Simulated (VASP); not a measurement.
Input of a VASP 6.6.1 run:

Contents of INCAR:

```
SYSTEM = Sn4O7
PREC = Accurate
ENCUT = 520
EDIFF = 1E-6
ISMEAR = 0
SIGMA = 0.05
LREAL = .False.
LASPH = .True.
NELM = 80
ALGO = Normal
ISIF = 2
LWAVE = .False.
LCHARG = .False.
GGA = PE
IVDW = 12
NELECT = 96.0
NBANDS = 60
KPAR = 4
```

Contents of KPOINTS:

```
regular mesh
0
Gamma
  6 6 6
  0 0 0
```

The input POSCAR:

```
Sn4O7
1.0
   -3.2376496260     -1.8692578831      4.2923370236
    3.2376496260     -1.8692578831      4.2923370236
    0.0000000000      3.7385157663      4.2923370236
Sn O
4 7
Direct
    0.5000000000      0.5000000000      0.5000000000
    0.0000000000      0.0000000000      0.5000000000
    0.0000000000      0.5000000000      0.0000000000
    0.5000000000      0.0000000000      0.0000000000
    0.7436146560      0.7436146560      0.2436146560
    0.7436146560      0.2436146560      0.7436146560
    0.2436146560      0.7436146560      0.7436146560
    0.7563853440      0.7563853440      0.7563853440
    0.2563853440      0.2563853440      0.7563853440
    0.2563853440      0.7563853440      0.2563853440
    0.8965671045      0.2714089218      0.2522077849
```

Potentials or basis: VASP PAW PBE potentials, release 64 (Sn_d, O).

Launch:

```bash
$ cat potpaw_PBE.64/Sn_d/POTCAR potpaw_PBE.64/O/POTCAR > POTCAR
$ mpirun -np 4 vasp_std > vasp.out
```

Problem. Predict the largest force.

Solution. 15.950 eV/Å.

Problem. What does it give for the dispersion energy per atom?

Solution. -0.200 eV.

Forces on the atoms (eV/Å):
```
Sn    0.777   0.407   2.433
Sn   -5.423   7.749   0.598
Sn    5.477 -14.831   2.111
Sn   -2.713  -1.531  -1.808
O     0.959   0.302   0.229
O     0.545   0.254   0.065
O    -0.108  -0.048   0.180
O     0.164  -0.014   0.134
O    -0.440   0.395   0.210
O     0.368  -0.530   0.215
O     0.395   7.847  -4.366
```

Caveat: the cell carries a net charge on a neutralising background, which shifts energy and pressure; the cell differs from its parent crystal (atoms taken out).

Timing: the PBE+D3(BJ) single point behind this (11 atoms in its input) took 8.5 min on 4 MPI ranks of virtual AMD Turin. The host was shared, so the time is rough.
